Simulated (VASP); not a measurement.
# W6Cl (Pm-3m) in VASP: single point with PBE

Aim: the single point of W6Cl with PBE.

Program: VASP 6.6.1. These are calculated values, not measurements. Logs are shortened: lines on timing, memory, paths and dates and some standing lists are left out, and cuts for length are marked.

### 1 The cell of the first run

The structure is cubic, space group Pm-3m (No. 221). The conventional cell has a = 6.310 Å, b = 6.310 Å, c = 6.310 Å, α = 90.00°, β = 90.00°, γ = 90.00°. Within 3.4 Å of W (site symmetry 4mm) lie 5 W at 2.58 to 2.66 Å.

The cell was generated, and may not be a known phase.

### 2 Single point, PBE

INCAR

```
  ALGO = Normal
  EDIFF = 1E-6
  ENCUT = 500
  GGA = PE
  GGA_COMPAT = F
  ISIF = 2
  ISMEAR = 0
  LASPH = T
  LCHARG = T
  LELF = T
  LREAL = F
  LVHAR = T
  LWAVE = F
  NBANDS = 54
  NELM = 120
  PREC = Accurate
  SIGMA = 0.2
```

KPOINTS

```
k-points
0
Gamma
  3 3 3
```

POSCAR

```
W6Cl
1.0
    6.3099399951      0.0000000000      0.0000000000
    0.0000000000      6.3099399951      0.0000000000
    0.0000000000      0.0000000000      6.3099399951
W Cl
6 1
Direct
    0.2893484147      0.0000000000      0.0000000000
    0.7106515853      0.0000000000      0.0000000000
    0.0000000000      0.2893484147      0.0000000000
    0.0000000000      0.7106515853      0.0000000000
    0.0000000000      0.0000000000      0.2893484147
    0.0000000000      0.0000000000      0.7106515853
    0.5000000000      0.5000000000      0.5000000000
```

Potentials or basis: VASP PAW PBE potentials, release 64 (W_sv, Cl).

On the command line:

```bash
> cat potpaw_PBE.64/W_sv/POTCAR potpaw_PBE.64/Cl/POTCAR > POTCAR
> mpirun -np 1 vasp_std > vasp.out
```

OUTCAR:

```text
EDIFF = 1E-6
   ENCUT = 500
   GGA = PE
   ISIF = 2
   ISMEAR = 0
   LASPH = T
   LREAL = F
   NELM = 120
   PREC = Accurate

 ion  position               nearest neighbor table
   1  0.289  0.000  0.000-   3 2.58   4 2.58   5 2.58   6 2.58   2 2.66
   2  0.711  0.000  0.000-   3 2.58   4 2.58   5 2.58   6 2.58   1 2.66
   3  0.000  0.289  0.000-   1 2.58   2 2.58   5 2.58   6 2.58   4 2.66
   4  0.000  0.711  0.000-   1 2.58   2 2.58   5 2.58   6 2.58   3 2.66
   5  0.000  0.000  0.289-   1 2.58   2 2.58   3 2.58   4 2.58   6 2.66
   6  0.000  0.000  0.711-   1 2.58   2 2.58   3 2.58   4 2.58   5 2.66
   7  0.500  0.500  0.500-

  LATTYP: Found a simple cubic cell.
 ALAT       =     6.3099399951

  Lattice vectors:

 A1 = (   6.3099399951,   0.0000000000,   0.0000000000)
 A2 = (   0.0000000000,   6.3099399951,   0.0000000000)
 A3 = (   0.0000000000,   0.0000000000,   6.3099399951)

Analysis of symmetry for initial positions (statically):
=====================================================================
 Subroutine PRICEL returns:
 Original cell was already a primitive cell.

 Routine SETGRP: Setting up the symmetry group for a
 simple cubic supercell.

 Subroutine GETGRP returns: Found 48 space group operations
 (whereof 48 operations were pure point group operations)
 out of a pool of 48 trial point group operations.

The static configuration has the point symmetry O_h .

Analysis of symmetry for dynamics (positions and initial velocities):
=====================================================================
 Subroutine PRICEL returns:
 Original cell was already a primitive cell.

 Routine SETGRP: Setting up the symmetry group for a
 simple cubic supercell.

 Subroutine GETGRP returns: Found 48 space group operations
 (whereof 48 operations were pure point group operations)
 out of a pool of 48 trial point group operations.

The dynamic configuration has the point symmetry O_h .

 Subroutine INISYM returns: Found 48 space group operations
 (whereof 48 operations are pure point group operations),
 and found     1 'primitive' translations

----------------------------------------------------------------------------------------

                                     Primitive cell

  volume of cell :     251.2324

  direct lattice vectors                    reciprocal lattice vectors
     6.309939995  0.000000000  0.000000000     0.158480112  0.000000000  0.000000000
     0.000000000  6.309939995  0.000000000     0.000000000  0.158480112  0.000000000
     0.000000000  0.000000000  6.309939995     0.000000000  0.000000000  0.158480112

  length of vectors
     6.309939995  6.309939995  6.309939995     0.158480112  0.158480112  0.158480112

  position of ions in fractional coordinates (direct lattice)
     0.289348415  0.000000000  0.000000000
     0.710651585  0.000000000  0.000000000
     0.000000000  0.289348415  0.000000000
     0.000000000  0.710651585  0.000000000
     0.000000000  0.000000000  0.289348415
     0.000000000  0.000000000  0.710651585
     0.500000000  0.500000000  0.500000000

  ion indices of the primitive-cell ions
   primitive index   ion index
                 1           1
                 2           2
                 3           3
                 4           4
                 5           5
                 6           6
                 7           7

----------------------------------------------------------------------------------------

 KPOINTS: k-points

Automatic generation of k-mesh.
 Grid dimensions read from file:
 generate k-points for:    3    3    3

 Generating k-lattice:

  Cartesian coordinates                     Fractional coordinates (reciprocal lattice)
     0.052826704  0.000000000  0.000000000     0.333333333  0.000000000  0.000000000
     0.000000000  0.052826704  0.000000000     0.000000000  0.333333333  0.000000000
     0.000000000  0.000000000  0.052826704     0.000000000  0.000000000  0.333333333

  Length of vectors
     0.052826704  0.052826704  0.052826704

  Shift w.r.t. Gamma in fractional coordinates (k-lattice)
     0.000000000  0.000000000  0.000000000

 Subroutine IBZKPT returns following result:
 ===========================================

 Found      4 irreducible k-points:

 Following reciprocal coordinates:
            Coordinates               Weight
  0.000000  0.000000  0.000000      1.000000
  0.333333  0.000000  0.000000      6.000000
  0.333333  0.333333  0.000000     12.000000
  0.333333  0.333333  0.333333      8.000000
   k-points           NKPTS =      4   k-points in BZ     NKDIM =      4   number of bands    NBANDS=     54
   number of dos      NEDOS =    301   number of ions     NIONS =      7
   total plane-waves  NPLWV = 110592
   dimension x,y,z NGX =    48 NGY =   48 NGZ =   48
   dimension x,y,z NGXF=    96 NGYF=   96 NGZF=   96
   ions per type =               6   1
   NGX,Y,Z   is equivalent  to a cutoff of  12.65, 12.65, 12.65 a.u.
   NGXF,Y,Z  is equivalent  to a cutoff of  25.29, 25.29, 25.29 a.u.
 SYSTEM =  unknown system
   PREC   = accura    normal or accurate (medium, high low for compatibility)
   ISTART =      0    job   : 0-new  1-cont  2-samecut
   ICHARG =      2    charge: 1-file 2-atom 10-const
   ISPIN  =      1    spin polarized calculation?
   LNONCOLLINEAR =      F non collinear calculations
   LSORBIT =      F    spin-orbit coupling
   LASPH  =      T    aspherical Exc in radial PAW
   ENCUT  =  500.0 eV  36.75 Ry    6.06 a.u.  11.50 11.50 11.50*2*pi/ulx,y,z
   NELM   =    120;   NELMIN=  2; NELMDL= -5     # of ELM steps
   EDIFF  = 0.1E-05   stopping-criterion for ELM
   LREAL  =      F    real-space projection
   EDIFFG = 0.1E-04   stopping-criterion for IOM
   NSW    =      0    number of steps for IOM
   IBRION =     -1    ionic relax: 0-MD 1-quasi-New 2-CG
   NFREE  =      0    steps in history (QN), initial steepest desc. (CG)
   ISIF   =      2    stress and relaxation
   ISYM   =      2    0-nonsym 1-usesym 2-fastsym
   POTIM  = 0.5000    time-step for ionic-motion
   TEBEG  =    0.0;   TEEND  =   0.0 temperature during run
   PSTRESS=    0.0 pullay stress
   NELECT =      91.0000    total number of electrons
   NUPDOWN=      -1.0000    fix difference up-down
   EMIN   =  10.00;   EMAX   =-10.00  energy-range for DOS
   EFERMI =   0.00;   METHOD = LEGACY
   ISMEAR =     0;   SIGMA  =   0.20  broadening in eV -4-tet -1-fermi 0-gaus
   EFERMI_NEDOS =   21; number of points for ismear=-14 and -15
   IALGO  =     38    algorithm
   IMIX   =      4    mixing-type and parameters
     AMIX     =   0.40;   BMIX     =  1.00
     AMIX_MAG =   1.60;   BMIX_MAG =  1.00
  volume/ion in A,a.u.               =      35.89       242.20
  Fermi-wavevector in a.u.,A,eV,Ry     =   1.166980  2.205272 18.528988  1.361842
  Thomas-Fermi vector in A             =   2.303486
   LORBIT       =      0    0 simple, 1 ext, 2 COOP (PROOUT), +10 PAW based schemes
   GGA     = PE    functional components
   LHFCALC =     F    Hartree Fock is set to
   AEXX    =    0.0000 exact exchange contribution
   IVDW    =     0    specifies the selected vdW correction
   LEPSILON=     F    determine dielectric tensor
   LRPA    =     F    only Hartree local field effects (RPA)
 non-spin polarized calculation
 Gauss-broadening in eV      SIGMA  =   0.20
  energy-cutoff  :      500.00
  volume of cell :      251.23
 maximum number of plane-waves:      6403
 NGX is ok and might be reduce to    48

 number of electron      90.9999999 magnetization

 Free energy of the ion-electron system (eV)
  ---------------------------------------------------
  ext. energy  EPLUGINS =         0.00000000
  ---------------------------------------------------
  free energy    TOTEN  =       -61.16699990 eV

  energy without entropy =      -60.97048212  energy(sigma->0) =      -61.06874101

 E-fermi :   1.7263     XC(G=0):  -8.2492

 val. band max:        1.6535025043   @ k =   0.3333   0.3333   0.0000
 cond. band min:       1.7337650318   @ k =   0.0000   0.0000   0.0000
 fundamental gap:      0.0802625275
 Fermi energy:         1.7263287454

 k-point     1 :       0.0000    0.0000    0.0000
  band No.  band energies     occupation
      1     -71.8032      2.00000
      2     -71.6387      2.00000
      3     -71.6387      2.00000
      4     -71.6387      2.00000
      5     -71.6217      2.00000
      6     -71.6217      2.00000
[... 46 lines left out ...]
     53       2.8758      0.00000
     54       4.7074      0.00000

 k-point     2 :       0.3333    0.0000    0.0000
  band No.  band energies     occupation
      1     -71.7944      2.00000
      2     -71.6738      2.00000
      3     -71.6387      2.00000
      4     -71.6387      2.00000
      5     -71.6217      2.00000
      6     -71.5952      2.00000
[... 46 lines left out ...]
     53       3.6275      0.00000
     54       4.0694      0.00000

 k-point     3 :       0.3333    0.3333    0.0000
  band No.  band energies     occupation
      1     -71.7850      2.00000
      2     -71.6752      2.00000
      3     -71.6717      2.00000
      4     -71.6387      2.00000
      5     -71.6071      2.00000
      6     -71.5849      2.00000
[... 46 lines left out ...]
     53       3.8782      0.00000
     54       4.0116      0.00000

 k-point     4 :       0.3333    0.3333    0.3333
  band No.  band energies     occupation
      1     -71.7746      2.00000
      2     -71.6752      2.00000
      3     -71.6752      2.00000
      4     -71.6678      2.00000
      5     -71.5849      2.00000
      6     -71.5849      2.00000
[... 46 lines left out ...]
     53       3.7396      0.00000
     54       3.7397      0.00000

------------------------ aborting loop because EDIFF is reached ----------------------------------------

  FORCE on cell =-STRESS in cart. coord.  units (eV):
  Direction    XX          YY          ZZ          XY          YZ          ZX
  --------------------------------------------------------------------------------------
  -------------------------------------------------------------------------------------
  Total        0.0962317      0.0962317      0.0962317      0.0000000     -0.0000000      0.0000000
  in kB        0.6136957      0.6136957      0.6136957      0.0000000     -0.0000000      0.0000000
  external PRESSURE =       0.6136957 kB  Pullay stress =       0.0000000 kB

 VOLUME and BASIS-vectors are now :
 -----------------------------------------------------------------------------
  energy-cutoff  :      500.00
  volume of cell :      251.23
      direct lattice vectors                 reciprocal lattice vectors
     6.309939995  0.000000000  0.000000000     0.158480112  0.000000000  0.000000000
     0.000000000  6.309939995  0.000000000     0.000000000  0.158480112  0.000000000
     0.000000000  0.000000000  6.309939995     0.000000000  0.000000000  0.158480112

 POSITION                                       TOTAL-FORCE (eV/Angst)
 -----------------------------------------------------------------------------------
      1.82577      0.00000      0.00000         0.066065      0.000000     -0.000000
      4.48417      0.00000      0.00000        -0.066065      0.000000      0.000000
      0.00000      1.82577      0.00000         0.000000      0.066065      0.000000
      0.00000      4.48417      0.00000        -0.000000     -0.066065     -0.000000
      0.00000      0.00000      1.82577        -0.000000      0.000000      0.066065
      0.00000      0.00000      4.48417         0.000000      0.000000     -0.066065
      3.15497      3.15497      3.15497         0.000000      0.000000      0.000000
 -----------------------------------------------------------------------------------
    total drift:                                0.000000      0.000000      0.000000

  FREE ENERGIE OF THE ION-ELECTRON SYSTEM (eV)
  ---------------------------------------------------
  free  energy   TOTEN  =       -61.1669999030 eV

  energy  without entropy=      -60.9704821239  energy(sigma->0) =      -61.06874101
```

Run time: 64 s. Hardware: 1 thread of Intel Xeon 8481C, shared host; peak memory 0.32 GiB.

What came out:

```
Free energy            : -61.1670 eV
Pressure               : 0.1 GPa
Largest force          : 0.066 eV/Å
Band gap on the k mesh : zero (an odd number of electrons rules out a gap without spin polarisation)
```

Forces on the atoms (eV/Å):
```
W    0.066  0.000  0.000
W   -0.066  0.000  0.000
W    0.000  0.066  0.000
W    0.000 -0.066  0.000
W    0.000  0.000  0.066
W    0.000  0.000 -0.066
Cl   0.000  0.000  0.000
```

Levels at points of the mesh, in eV from the Fermi level:
| k point | band 42 | band 43 | band 44 | band 45 | band 46 | band 47 | band 48 | band 49 |
| --- | --- | --- | --- | --- | --- | --- | --- | --- |
| (0.00, 0.00, 0.00) | -0.67 | -0.61 | -0.61 | 0.01 | 0.01 | 0.01 | 0.93 | 0.93 |

Caveat: spin-orbit coupling is left out, which moves the levels of the heavy elements.

The gap in the log of VASP goes by the Fermi energy; the results here count the filled bands.